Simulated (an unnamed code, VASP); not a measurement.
**Hf in VASP and in the unnamed code**

Contents of INCAR:

```
PREC     = Accurate       # precision mode
ENCUT    = 520            # plane-wave cutoff, eV
EDIFF    = 1E-6           # SCF threshold, eV
ISMEAR   = -1             # smearing method
SIGMA    = 0.1            # smearing width, eV
LREAL    = False          # projectors in reciprocal space
LASPH    = True           # aspherical terms in the spheres
NELM     = 150            # most SCF steps
ALGO     = Normal         # electronic algorithm
ISIF     = 2              # what is computed and relaxed
LWAVE    = False          # write WAVECAR
LCHARG   = False          # write CHGCAR
MAGMOM   = 0 0 0 0 0 0 0 0 0 0 0 0 0 0 0 # initial moments
LORBIT   = 11             # projections on sites
LSORBIT  = True           # spin-orbit coupling
GGA_COMPAT= False        
LORBMOM  = True         
LMAXMIX  = 4              # l up to which the mixer works
LDIPOL   = True         
IDIPOL   = 3            
DIPOL    = 0.5 0.5 0.500
GGA      = PE             # functional
NBANDS   = 65             # bands
```

File KPOINTS:

```
Automatic mesh
0
Gamma
  12 12 1
```

The input POSCAR:

```
Hf
1.0
    3.2032284315      0.0000000000      0.0000000000
   -1.6016142158      2.7740771958      0.0000000000
    0.0000000000      0.0000000000     26.1459000000
Hf
5
Direct
    0.0000000000      0.0000000000      0.3100409766
    0.3333333333      0.6666666667      0.4010673952
    0.0000000000      0.0000000000      0.4999999953
    0.3333333333      0.6666666667      0.5989326157
    0.0000000000      0.0000000000      0.6899590170
```

Input for the unnamed code:

```yaml
crystal:
  lattice:
    - [3.2032284315, 0.0, 0.0]
    - [-1.6016142158, 2.7740771958, 0.0]
    - [0.0, 0.0, 26.1459]
  atoms:
    - { symbol: Hf, position: [0.0, 0.0, 0.3100409766] }
    - { symbol: Hf, position: [0.3333333333, 0.6666666667, 0.4010673952] }
    - { symbol: Hf, position: [0.0, 0.0, 0.4999999953] }
    - { symbol: Hf, position: [0.3333333333, 0.6666666667, 0.5989326157] }
    - { symbol: Hf, position: [0.0, 0.0, 0.689959017] }
kpoints:
  mp_grid: { grid: [12, 12, 1] }
scf:
  occupations: { method: fermi_dirac, width: 0.1 }
hamiltonian:
  xc: pbe
  pseudopotentials: { kind: all_electron, lapw: { basis_error: 0.001 } }
output:
  forces: true
  stress: true
  eigenvalues: true
efield:
  axis: 3
  amplitude: 0
  dipole_correction: true
magnetization:
  noncollinear: true
  spin_orbit: true
```

Alike in both runs: task single point; functional PBE; k mesh 12 × 12 × 1; occupations fermi-dirac, width 0.1 eV; non-collinear spin, spin-orbit coupling.

```csv
,VASP,unnamed code
version,VASP 6.6.1,unnamed code
potentials or method,"VASP PAW PBE potentials, release 64 (Hf_pv), cutoff 520 eV",all-electron LAPW
```

|  | VASP | unnamed code | unnamed code less VASP |
| --- | --- | --- | --- |
| rms of the force components (eV/Å) | 0.027 | 0.006 | -0.0210 |

Atom by atom the forces differ by 0.031 eV/Å (rms over components). The unnamed code ran all-electron here, and VASP with PAW potentials.

Time and hardware:

- unnamed code: 5.5 min of wall time on 2 threads of an Intel Xeon 6975P-C (Granite Rapids), started by `dft run input.yaml --threads 2 --pin off --max-ram 4096MiB --backend cpu --events-out ev --progress --plain --runs-dir out`.

Each time is that of a single run on a shared host, so it is rough. A run may also have computed things that aren't shown. The unnamed code was a development build.
